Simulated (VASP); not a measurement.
SnO:

```
Sn O
1.0
     2.73691   -2.73780    0.00000
     2.73691    2.73780    0.00000
     0.00000    0.00000   10.22196
Sn O
4 4
Direct
  0.73655 0.26345 0.86386
  0.26345 0.73655 0.13614
  0.76345 0.23655 0.36386
  0.23655 0.76345 0.63614
  0.26194 0.23806 0.25000
  0.73806 0.76194 0.75000
  0.23806 0.26194 0.75000
  0.76194 0.73806 0.25000
```

Base run:

- Program: VASP 6.6.1
- Functional: PBE
- Potentials or basis: VASP PAW PBE potentials, release 64 (Sn_d, O)
- Cutoff: 520 eV
- k mesh: 4 × 4 × 2
- Occupations: gaussian, width 0.02 eV
- Spin: no spin polarisation

Its results: band gap on the k mesh 0.54 eV; pressure -0.2 GPa; largest force 0.050 eV/Å.

Problem. The run is repeated on the same cell with these changes: k mesh from 4 × 4 × 2, through Γ to 6 × 6 × 2, shifted. What comes out?

Solution. Band gap on the k mesh 1.16 eV; pressure -0.2 GPa; largest force 0.050 eV/Å.

Caveats: spin-orbit coupling is left out, which moves the levels of the heavy elements; semilocal functionals underestimate gaps, and a narrow one can read as zero (at least some runs); a shifted mesh leaves out Γ, where band edges can lie (at least some runs).

A k mesh can miss the band edges.

Of two timed runs behind this (PBE single point; inputs of 8 atoms), the shorter took 2.1 min of wall time and the longer 2.3 min, on one MPI rank of Intel Xeon Platinum 8488C (Sapphire Rapids). Launch command: `mpirun -np 1 vasp_std > vasp.out`. The hosts were shared with other jobs.
